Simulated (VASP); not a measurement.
# Pt in VASP: notebook, part 2 of 2

VASP 6.6.1. Earlier steps stand in the parts before.

### Step 3. Single point, PBE

This run uses another cell than the first one.

File INCAR:

```
SYSTEM = Pt
PREC = Accurate ; ENCUT = 400
EDIFF = 1E-6 ; ISMEAR = -1
SIGMA = 0.05 ; LREAL = .False.
LASPH = .True. ; NELM = 120
ALGO = Normal ; ISIF = 2
LWAVE = .False. ; LCHARG = .False.
LDIPOL = .True. ; IDIPOL = 3
DIPOL = 0.5 0.5 0.462 ; GGA = PE
NBANDS = 11 ; GGA_COMPAT = .False.
NELMDL = -8
```

File KPOINTS:

```
Automatic mesh
0
Gamma
  15 15 1
  0 0 0
```

File POSCAR:

```
Pt
1.0
    2.6068078726      0.0000000000      0.0000000000
   -1.3034039363      2.2575618404      0.0000000000
    0.0000000000      0.0000000000     23.8000000000
Pt
1
Direct
    0.0000000000      0.0000000000      0.4621848740
```

Potentials or basis: VASP PAW PBE potentials, release 64 (Pt).

Run with:

```console
$ cat potpaw_PBE.64/Pt/POTCAR > POTCAR
$ mpirun -np 1 vasp_std > vasp.out
```

OUTCAR:

```text
SYSTEM = Pt
   PREC = Accurate
   ENCUT = 400
   EDIFF = 1E-6
   ISMEAR = -1
   LREAL = .False.
   LASPH = .True.
   NELM = 120
   ISIF = 2
   GGA = PE
   NELMDL = -8

 ion  position               nearest neighbor table
   1  0.000  0.000  0.462-

  LATTYP: Found a hexagonal cell.
 ALAT       =     2.6068078726
 C/A-ratio  =     9.1299402039

  Lattice vectors:

 A1 = (   2.6068078726,   0.0000000000,   0.0000000000)
 A2 = (  -1.3034039363,   2.2575618404,   0.0000000000)
 A3 = (   0.0000000000,   0.0000000000,  23.8000000000)

Analysis of symmetry for initial positions (statically):
=====================================================================
 Subroutine PRICEL returns:
 Original cell was already a primitive cell.

 Routine SETGRP: Setting up the symmetry group for a
 hexagonal supercell.

 Subroutine GETGRP returns: Found 24 space group operations
 (whereof 12 operations were pure point group operations)
 out of a pool of 24 trial point group operations.

The static configuration has the point symmetry C_6v.
 The point group associated with its full space group is D_6h.

Analysis of symmetry for dynamics (positions and initial velocities):
=====================================================================
 Subroutine PRICEL returns:
 Original cell was already a primitive cell.

 Routine SETGRP: Setting up the symmetry group for a
 hexagonal supercell.

 Subroutine GETGRP returns: Found 24 space group operations
 (whereof 12 operations were pure point group operations)
 out of a pool of 24 trial point group operations.

The dynamic configuration has the point symmetry C_6v.
 The point group associated with its full space group is D_6h.

 Subroutine INISYM returns: Found 24 space group operations
 (whereof 12 operations are pure point group operations),
 and found     1 'primitive' translations

----------------------------------------------------------------------------------------

                                     Primitive cell

  volume of cell :     140.0637

  direct lattice vectors                    reciprocal lattice vectors
     2.606807873  0.000000000  0.000000000     0.383610933  0.221477875  0.000000000
    -1.303403936  2.257561840  0.000000000     0.000000000  0.442955751  0.000000000
     0.000000000  0.000000000 23.800000000     0.000000000  0.000000000  0.042016807

  length of vectors
     2.606807873  2.606807873 23.800000000     0.442955751  0.442955751  0.042016807

  position of ions in fractional coordinates (direct lattice)
     0.000000000  0.000000000  0.462184874

  ion indices of the primitive-cell ions
   primitive index   ion index
                 1           1

----------------------------------------------------------------------------------------

 KPOINTS: Automatic mesh

Automatic generation of k-mesh.
 Grid dimensions read from file:
 generate k-points for:   15   15    1

 Generating k-lattice:

  Cartesian coordinates                     Fractional coordinates (reciprocal lattice)
     0.025574062  0.014765192  0.000000000     0.066666667 -0.000000000  0.000000000
     0.000000000  0.029530383  0.000000000     0.000000000  0.066666667  0.000000000
[... 41 lines left out ...]
   number of dos      NEDOS =    301   number of ions     NIONS =      1
   total plane-waves  NPLWV =  51840
   dimension x,y,z NGX =    18 NGY =   18 NGZ =  160
   dimension x,y,z NGXF=    36 NGYF=   36 NGZF=  320
   ions per type =               1
   NGX,Y,Z   is equivalent  to a cutoff of  11.48, 11.48, 11.18 a.u.
   NGXF,Y,Z  is equivalent  to a cutoff of  22.96, 22.96, 22.35 a.u.
 SYSTEM =  Pt
   PREC   = accura    normal or accurate (medium, high low for compatibility)
   ISTART =      0    job   : 0-new  1-cont  2-samecut
   ICHARG =      2    charge: 1-file 2-atom 10-const
   ISPIN  =      1    spin polarized calculation?
   LNONCOLLINEAR =      F non collinear calculations
   LSORBIT =      F    spin-orbit coupling
   LASPH  =      T    aspherical Exc in radial PAW
   ENCUT  =  400.0 eV  29.40 Ry    5.42 a.u.   4.25  4.25 38.81*2*pi/ulx,y,z
   NELM   =    120;   NELMIN=  2; NELMDL= -8     # of ELM steps
   EDIFF  = 0.1E-05   stopping-criterion for ELM
   LREAL  =      F    real-space projection
   EDIFFG = 0.1E-04   stopping-criterion for IOM
   NSW    =      0    number of steps for IOM
   IBRION =     -1    ionic relax: 0-MD 1-quasi-New 2-CG
   NFREE  =      0    steps in history (QN), initial steepest desc. (CG)
   ISIF   =      2    stress and relaxation
   ISYM   =      2    0-nonsym 1-usesym 2-fastsym
   POTIM  = 0.5000    time-step for ionic-motion
   TEBEG  =    0.0;   TEEND  =   0.0 temperature during run
   PSTRESS=    0.0 pullay stress
   NELECT =      10.0000    total number of electrons
   NUPDOWN=      -1.0000    fix difference up-down
   EMIN   =  10.00;   EMAX   =-10.00  energy-range for DOS
   EFERMI =   0.00;   METHOD = LEGACY
   ISMEAR =    -1;   SIGMA  =   0.05  broadening in eV -4-tet -1-fermi 0-gaus
   EFERMI_NEDOS =   21; number of points for ismear=-14 and -15
   IALGO  =     38    algorithm
   IMIX   =      4    mixing-type and parameters
     AMIX     =   0.40;   BMIX     =  1.00
     AMIX_MAG =   1.60;   BMIX_MAG =  1.00
  volume/ion in A,a.u.               =     140.06       945.20
  Fermi-wavevector in a.u.,A,eV,Ry     =   0.679151  1.283409  6.275632  0.461246
  Thomas-Fermi vector in A             =   1.757264
   LORBIT       =      0    0 simple, 1 ext, 2 COOP (PROOUT), +10 PAW based schemes
   GGA     = PE    functional components
   LHFCALC =     F    Hartree Fock is set to
   AEXX    =    0.0000 exact exchange contribution
   IVDW    =     0    specifies the selected vdW correction
   LEPSILON=     F    determine dielectric tensor
   LRPA    =     F    only Hartree local field effects (RPA)
 non-spin polarized calculation
  energy-cutoff  :      400.00
  volume of cell :      140.06
 maximum number of plane-waves:      2579
 NGX is ok and might be reduce to    18
   NGX =  9   NGY =  9   NGZ = 77

 number of electron      10.0000006 magnetization

 dipolmoment           0.000000      0.000000     -0.000010 electrons x Angstroem

 Free energy of the ion-electron system (eV)
  ---------------------------------------------------
  ext. energy  EPLUGINS =         0.00000000
  ---------------------------------------------------
  free energy    TOTEN  =        -5.26627458 eV

  energy without entropy =       -5.25158591  energy(sigma->0) =       -5.25893025

 E-fermi :  -4.6426     XC(G=0):  -2.1485

 val. band max:       -4.7340623568   @ k =   0.2000   0.0667   0.0000
 cond. band min:      -4.6299759195   @ k =   0.2667   0.0667   0.0000
 fundamental gap:      0.1040864373
 Fermi energy:        -4.6426287409

 k-point     1 :       0.0000    0.0000    0.0000
  band No.  band energies     occupation
      1     -12.4579      2.00000
      2      -7.7819      2.00000
      3      -7.7819      2.00000
      4      -6.8426      2.00000
      5      -4.2509      0.00079
      6      -4.2509      0.00079
      7      -2.8931      0.00000
      8       1.5369      0.00000
      9       1.9202      0.00000
     10       1.9627      0.00000
     11       2.8325      0.00000
[... 309 lines left out ...]
 k-point    24 :       0.4000    0.2000    0.0000
  band No.  band energies     occupation
      1      -9.6712      2.00000
      2      -8.0287      2.00000
      3      -6.2348      2.00000
      4      -6.2344      2.00000
      5      -5.0726      1.99963
      6       2.1071      0.00000
      7       2.9609      0.00000
      8       5.8707      0.00000
      9       8.5537      0.00000
     10       8.6306      0.00000
     11       9.2489      0.00000

 [... further k-points ...]

------------------------ aborting loop because EDIFF is reached ----------------------------------------

 vacuum level on the upper side and lower side of the slab       (xc-potential included)        -0.243        -0.246

  FORCE on cell =-STRESS in cart. coord.  units (eV):
  Direction    XX          YY          ZZ          XY          YZ          ZX
  --------------------------------------------------------------------------------------
  -------------------------------------------------------------------------------------
  Total       -0.0822206     -0.0822206     -0.0110527      0.0000000     -0.0000000      0.0000000
  in kB       -0.9405146     -0.9405146     -0.1264311      0.0000000     -0.0000000      0.0000000
  external PRESSURE =      -0.6691534 kB  Pullay stress =       0.0000000 kB

 VOLUME and BASIS-vectors are now :
 -----------------------------------------------------------------------------
  energy-cutoff  :      400.00
  volume of cell :      140.06
      direct lattice vectors                 reciprocal lattice vectors
     2.606807873  0.000000000  0.000000000     0.383610933  0.221477875  0.000000000
    -1.303403936  2.257561840  0.000000000     0.000000000  0.442955751  0.000000000
     0.000000000  0.000000000 23.800000000     0.000000000  0.000000000  0.042016807

 POSITION                                       TOTAL-FORCE (eV/Angst)
 -----------------------------------------------------------------------------------
      0.00000      0.00000     11.00000        -0.000000      0.000000      0.000000
 -----------------------------------------------------------------------------------
    total drift:                               -0.000000     -0.000000     -0.000151

  FREE ENERGIE OF THE ION-ELECTRON SYSTEM (eV)
  ---------------------------------------------------
  free  energy   TOTEN  =        -5.2662745777 eV

  energy  without entropy=       -5.2515859145  energy(sigma->0) =       -5.25893025

 vacuum level on the upper side and lower side of the slab         1.654         1.652
```

OSZICAR:

```text
N       E                     dE             d eps       ncg     rms          rms(c)
DAV:   1     0.557711024775E+02    0.55771E+02   -0.30033E+03   597   0.522E+02
DAV:   2    -0.379260787790E+01   -0.59564E+02   -0.52761E+02   949   0.108E+02
DAV:   3    -0.572965968966E+01   -0.19371E+01   -0.19064E+01   762   0.250E+01
DAV:   4    -0.574602936192E+01   -0.16370E-01   -0.15516E-01   679   0.221E+00
DAV:   5    -0.574631847301E+01   -0.28911E-03   -0.28907E-03   703   0.345E-01
DAV:   6    -0.574632836609E+01   -0.98931E-05   -0.98931E-05   717   0.596E-02
DAV:   7    -0.574632866176E+01   -0.29567E-06   -0.29508E-06   684   0.970E-03
DAV:   8    -0.574632867372E+01   -0.11961E-07   -0.12326E-07   492   0.195E-03    0.885E+00
DAV:   9    -0.531328378297E+01    0.43304E+00   -0.15733E+00   639   0.784E+00    0.501E+00
DAV:  10    -0.526982800075E+01    0.43456E-01   -0.15138E-01   629   0.224E+00    0.209E+00
DAV:  11    -0.526677841464E+01    0.30496E-02   -0.89802E-03   629   0.656E-01    0.268E-01
DAV:  12    -0.526615426356E+01    0.62415E-03   -0.90162E-04   711   0.184E-01    0.605E-02
DAV:  13    -0.526619016743E+01   -0.35904E-04   -0.22721E-05   650   0.300E-02    0.119E-02
DAV:  14    -0.526622324412E+01   -0.33077E-04   -0.35332E-06   653   0.971E-03    0.429E-03
DAV:  15    -0.526624000298E+01   -0.16759E-04   -0.11746E-06   654   0.486E-03    0.126E-03
DAV:  16    -0.526626592104E+01   -0.25918E-04   -0.42685E-06   645   0.629E-03    0.102E-03
DAV:  17    -0.526627145979E+01   -0.55388E-05   -0.97028E-07   652   0.281E-03    0.935E-04
DAV:  18    -0.526627368568E+01   -0.22259E-05   -0.79760E-08   672   0.133E-03    0.264E-04
DAV:  19    -0.526627457770E+01   -0.89203E-06   -0.84799E-09   630   0.324E-04
   1 F= -.52662746E+01 E0= -.52589302E+01  d E =-.146887E-01
```

stdout:

```text
POSCAR found type information on POSCAR Pt
 POSCAR found :  1 types and       1 ions
 scaLAPACK will be used
 LDA part: xc-table for (Slater+PW92), standard interpolation
 POSCAR, INCAR and KPOINTS ok, starting setup
 FFT: planning ... GRIDC
 FFT: planning ... GRID_SOFT
 FFT: planning ... GRID
 WAVECAR not read
 entering main loop
```

Wall time 51 s (1 thread of Intel Xeon 8481C, shared host); peak memory 0.22 GiB.

What came out:

| Item | Value |
| --- | --- |
| Free energy | -5.2663 eV |
| Band gap on the k mesh | zero (bands 5 and 6 overlap by 1.61 eV) |

Caveat: spin-orbit coupling is left out, which moves the levels of the heavy elements.

The gap in the log of VASP goes by the Fermi energy; the results here count the filled bands.